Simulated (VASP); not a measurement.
# RbCl (Fm-3m) in VASP: a series of runs

Runs on RbCl. Level: PBEsol. Tasks: single point.

Everything below comes from runs of VASP 6.6.1. Logs are shortened: lines on timing, memory, paths and dates and some standing lists are left out, and cuts for length are marked.

## Step 1: The cell of the first run

The structure is cubic, space group Fm-3m (No. 225). Conventional cell: a = 6.548 Å, b = 6.548 Å, c = 6.548 Å, α = 90.00°, β = 90.00°, γ = 90.00°. Rb (site symmetry m-3m) has 6 Cl at 3.27 Å within 4.3 Å. Within 4.3 Å of Cl (site symmetry m-3m) lie 6 Rb at 3.27 Å.

## Step 2: Single point, PBEsol, non-collinear spin, zero start, spin-orbit coupling

INCAR reads:

```
PREC     = Accurate       # precision mode
ENCUT    = 500            # plane-wave cutoff, eV
EDIFF    = 1E-6           # SCF threshold, eV
ISMEAR   = 0              # smearing method
SIGMA    = 0.05           # smearing width, eV
LREAL    = F              # projectors in reciprocal space
LASPH    = T              # aspherical terms in the spheres
NELM     = 200            # most SCF steps
ALGO     = Normal         # electronic algorithm
ISIF     = 2              # what is computed and relaxed
LWAVE    = F              # write WAVECAR
LCHARG   = F              # write CHGCAR
MAGMOM   = 0 0 0 0 0 0    # initial moments
LORBIT   = 11             # projections on sites
LSORBIT  = T              # spin-orbit coupling
GGA_COMPAT= F            
LORBMOM  = T            
GGA      = PS             # functional
NBANDS   = 28             # bands
```

KPOINTS reads:

```
regular mesh
0
Gamma
  7 7 7
```

POSCAR reads:

```
RbCl
1.0
    0.0000000000      3.2740000000      3.2740000000
    3.2740000000      0.0000000000      3.2740000000
    3.2740000000      3.2740000000      0.0000000000
Rb Cl
1 1
Direct
    0.0000000000      0.0000000000      0.0000000000
    0.5000000000      0.5000000000      0.5000000000
```

Potentials or basis: VASP PAW PBE potentials, release 64 (Rb_sv, Cl).

The run is started by

```sh
cat potpaw_PBE.64/Rb_sv/POTCAR potpaw_PBE.64/Cl/POTCAR > POTCAR
mpirun -np 1 vasp_ncl > vasp.out
```

OUTCAR:

```text
PREC = Accurate
   ENCUT = 500
   EDIFF = 1E-6
   ISMEAR = 0
   LREAL = F
   LASPH = T
   NELM = 200
   ISIF = 2
   LORBIT = 11
   LSORBIT = T
   GGA = PS

 ion  position               nearest neighbor table
   1  0.000  0.000  0.000-   2 3.27   2 3.27   2 3.27   2 3.27   2 3.27   2 3.27
   2  0.500  0.500  0.500-   1 3.27   1 3.27   1 3.27   1 3.27   1 3.27   1 3.27

  LATTYP: Found a face centered cubic cell.
 ALAT       =     6.5480000000

  Lattice vectors:

 A1 = (   0.0000000000,   3.2740000000,   3.2740000000)
 A2 = (   3.2740000000,   0.0000000000,   3.2740000000)
 A3 = (   3.2740000000,   3.2740000000,   0.0000000000)

Analysis of symmetry for initial positions (statically):
=====================================================================
 Subroutine PRICEL returns:
 Original cell was already a primitive cell.

 Routine SETGRP: Setting up the symmetry group for a
 face centered cubic supercell.

 Subroutine GETGRP returns: Found 48 space group operations
 (whereof 48 operations were pure point group operations)
 out of a pool of 48 trial point group operations.

The static configuration has the point symmetry O_h .

Analysis of symmetry for dynamics (positions and initial velocities):
=====================================================================
 Subroutine PRICEL returns:
 Original cell was already a primitive cell.

 Routine SETGRP: Setting up the symmetry group for a
 face centered cubic supercell.

 Subroutine GETGRP returns: Found 48 space group operations
 (whereof 48 operations were pure point group operations)
 out of a pool of 48 trial point group operations.

The dynamic configuration has the point symmetry O_h .

Analysis of structural, dynamic, and magnetic symmetry:
=====================================================================
 Subroutine PRICEL returns:
 Original cell was already a primitive cell.

 Routine SETGRP: Setting up the symmetry group for a
 face centered cubic supercell.

 Subroutine GETGRP returns: Found 48 space group operations
 (whereof 48 operations were pure point group operations)
 out of a pool of 48 trial point group operations.

The overall configuration has the point symmetry O_h .

 Subroutine INISYM returns: Found 48 space group operations
 (whereof 48 operations are pure point group operations),
 and found     1 'primitive' translations

----------------------------------------------------------------------------------------

                                     Primitive cell

  volume of cell :      70.1885

  direct lattice vectors                    reciprocal lattice vectors
     0.000000000  3.274000000  3.274000000    -0.152718387  0.152718387  0.152718387
     3.274000000  0.000000000  3.274000000     0.152718387 -0.152718387  0.152718387
     3.274000000  3.274000000  0.000000000     0.152718387  0.152718387 -0.152718387

  length of vectors
     4.630135203  4.630135203  4.630135203     0.264516006  0.264516006  0.264516006

  position of ions in fractional coordinates (direct lattice)
     0.000000000  0.000000000  0.000000000
     0.500000000  0.500000000  0.500000000

  ion indices of the primitive-cell ions
   primitive index   ion index
                 1           1
                 2           2

----------------------------------------------------------------------------------------

 KPOINTS: regular mesh

Automatic generation of k-mesh.
 Grid dimensions read from file:
 generate k-points for:    7    7    7

 Generating k-lattice:

  Cartesian coordinates                     Fractional coordinates (reciprocal lattice)
    -0.021816912  0.021816912  0.021816912     0.142857143  0.000000000  0.000000000
     0.021816912 -0.021816912  0.021816912     0.000000000  0.142857143  0.000000000
[... 92 lines left out ...]

 number of electron      16.0000001 magnetization      -0.0000000     -0.0000000      0.0000000

 number of electron      16.0000001 magnetization       0.0000000      0.0000000     -0.0000000

 Free energy of the ion-electron system (eV)
  ---------------------------------------------------
  ext. energy  EPLUGINS =         0.00000000
  ---------------------------------------------------
  free energy    TOTEN  =        -6.92233941 eV

  energy without entropy =       -6.92233941  energy(sigma->0) =       -6.92233941

 E-fermi :  -1.5649     XC(G=0):  -7.5909

 val. band max:       -1.8491489336   @ k =   0.0000   0.0000   0.0000
 cond. band min:       2.9923977946   @ k =   0.0000   0.0000   0.0000
 fundamental gap:      4.8415467282
 Fermi energy:        -1.5648979702

 k-point     1 :       0.0000    0.0000    0.0000
  band No.  band energies     occupation
      1     -25.7381      1.00000
      2     -25.7381      1.00000
      3     -13.8770      1.00000
      4     -13.8770      1.00000
      5     -10.3733      1.00000
      6     -10.3733      1.00000
[... 609 lines left out ...]
     27       9.4927      0.00000
     28       9.4927      0.00000

------------------------ aborting loop because EDIFF is reached ----------------------------------------

  FORCE on cell =-STRESS in cart. coord.  units (eV):
  Direction    XX          YY          ZZ          XY          YZ          ZX
  --------------------------------------------------------------------------------------
  -------------------------------------------------------------------------------------
  Total       -0.0094143     -0.0094143     -0.0094143      0.0000000     -0.0000000      0.0000000
  in kB       -0.2148976     -0.2148976     -0.2148976      0.0000000     -0.0000000      0.0000000
  external PRESSURE =      -0.2148976 kB  Pullay stress =       0.0000000 kB

 VOLUME and BASIS-vectors are now :
 -----------------------------------------------------------------------------
  energy-cutoff  :      500.00
  volume of cell :       70.19
      direct lattice vectors                 reciprocal lattice vectors
     0.000000000  3.274000000  3.274000000    -0.152718387  0.152718387  0.152718387
     3.274000000  0.000000000  3.274000000     0.152718387 -0.152718387  0.152718387
     3.274000000  3.274000000  0.000000000     0.152718387  0.152718387 -0.152718387

 POSITION                                       TOTAL-FORCE (eV/Angst)
 -----------------------------------------------------------------------------------
      0.00000      0.00000      0.00000        -0.000000     -0.000000     -0.000000
      3.27400      3.27400      3.27400         0.000000      0.000000      0.000000
 -----------------------------------------------------------------------------------
    total drift:                                0.000000      0.000000      0.000000

  FREE ENERGIE OF THE ION-ELECTRON SYSTEM (eV)
  ---------------------------------------------------
  free  energy   TOTEN  =        -6.9223394060 eV

  energy  without entropy=       -6.9223394060  energy(sigma->0) =       -6.92233941

 orbital moment (x)

 # of ion     p       d       tot
 ----------------------------------------
  1        -0.000   0.000  -0.000
  2         0.000   0.000   0.000
 ----------------------------------------
           -0.000   0.000  -0.000

 orbital moment (y)

 # of ion     p       d       tot
 ----------------------------------------
  1         0.000  -0.000   0.000
  2        -0.000   0.000  -0.000
 ----------------------------------------
            0.000  -0.000   0.000

 orbital moment (z)

 # of ion     p       d       tot
 ----------------------------------------
  1         0.000   0.000   0.000
  2         0.000   0.000   0.000
 ----------------------------------------
            0.000   0.000   0.000

 Spin-Orbit-Coupling matrix elements

 Ion:    1  E_soc:     -0.0525928
 l=   1
     0.0000000    -0.0087620    -0.0087620
    -0.0087620     0.0000000    -0.0087620
    -0.0087620    -0.0087620     0.0000000
 l=   2
     0.0000000     0.0000002     0.0000000     0.0000002    -0.0000036
     0.0000002     0.0000000    -0.0000027     0.0000002    -0.0000009
     0.0000000    -0.0000027     0.0000000    -0.0000027     0.0000000
     0.0000002     0.0000002    -0.0000027     0.0000000    -0.0000009
    -0.0000036    -0.0000009     0.0000000    -0.0000009     0.0000000
 l=   3
     0.0000000     0.0000000     0.0000000     0.0000000     0.0000000     0.0000000     0.0000000
     0.0000000     0.0000000     0.0000000     0.0000000     0.0000000     0.0000000     0.0000000
     0.0000000     0.0000000     0.0000000     0.0000000     0.0000000     0.0000000     0.0000000
     0.0000000     0.0000000     0.0000000     0.0000000     0.0000000     0.0000000     0.0000000
     0.0000000     0.0000000     0.0000000     0.0000000     0.0000000     0.0000000     0.0000000
     0.0000000     0.0000000     0.0000000     0.0000000     0.0000000     0.0000000     0.0000000
     0.0000000     0.0000000     0.0000000     0.0000000     0.0000000     0.0000000     0.0000000

 Ion:    2  E_soc:     -0.0030287
 l=   1
     0.0000000    -0.0005048    -0.0005048
    -0.0005048     0.0000000    -0.0005048
    -0.0005048    -0.0005048     0.0000000
 l=   2
     0.0000000     0.0000000     0.0000000     0.0000000     0.0000000
     0.0000000     0.0000000     0.0000000     0.0000000     0.0000000
     0.0000000     0.0000000     0.0000000     0.0000000     0.0000000
     0.0000000     0.0000000     0.0000000     0.0000000     0.0000000
     0.0000000     0.0000000     0.0000000     0.0000000     0.0000000
 l=   3
     0.0000000     0.0000000     0.0000000     0.0000000     0.0000000     0.0000000     0.0000000
     0.0000000     0.0000000     0.0000000     0.0000000     0.0000000     0.0000000     0.0000000
     0.0000000     0.0000000     0.0000000     0.0000000     0.0000000     0.0000000     0.0000000
     0.0000000     0.0000000     0.0000000     0.0000000     0.0000000     0.0000000     0.0000000
     0.0000000     0.0000000     0.0000000     0.0000000     0.0000000     0.0000000     0.0000000
     0.0000000     0.0000000     0.0000000     0.0000000     0.0000000     0.0000000     0.0000000
     0.0000000     0.0000000     0.0000000     0.0000000     0.0000000     0.0000000     0.0000000

 total charge

# of ion       s       p       d       tot
------------------------------------------
    1        1.938   5.353   0.024   7.315
    2        1.579   3.537   0.000   5.116
--------------------------------------------------
tot          3.517   8.890   0.024  12.430

 magnetization (x)

# of ion       s       p       d       tot
------------------------------------------
    1       -0.000   0.000   0.000  -0.000
    2        0.000   0.000   0.000   0.000
--------------------------------------------------
tot         -0.000   0.000   0.000  -0.000

 magnetization (y)

# of ion       s       p       d       tot
------------------------------------------
    1        0.000   0.000   0.000   0.000
    2       -0.000   0.000   0.000  -0.000
--------------------------------------------------
tot          0.000   0.000   0.000   0.000

 magnetization (z)

# of ion       s       p       d       tot
------------------------------------------
    1        0.000   0.000  -0.000   0.000
    2       -0.000   0.000   0.000   0.000
--------------------------------------------------
tot          0.000   0.000  -0.000   0.000
```

It took 54 s on 1 thread of Intel Xeon 6975P-C (Granite Rapids), shared host; peak memory 0.4 GiB.

What came out:

* Free energy: -6.9223 eV
* Pressure: 0.0 GPa
* Net moment: 0.00 μB per cell
* Valence electrons inside the program's atomic spheres: Rb 7.32; Cl 5.12

Moments on the atoms (μB; x, y, z):
```
Rb  0.00 0.00 0.00
Cl  0.00 0.00 0.00
```

Caveat: the PAW data sets were made with another functional, which shifts forces and pressure a little.

(Continued in part 2 of 2.)
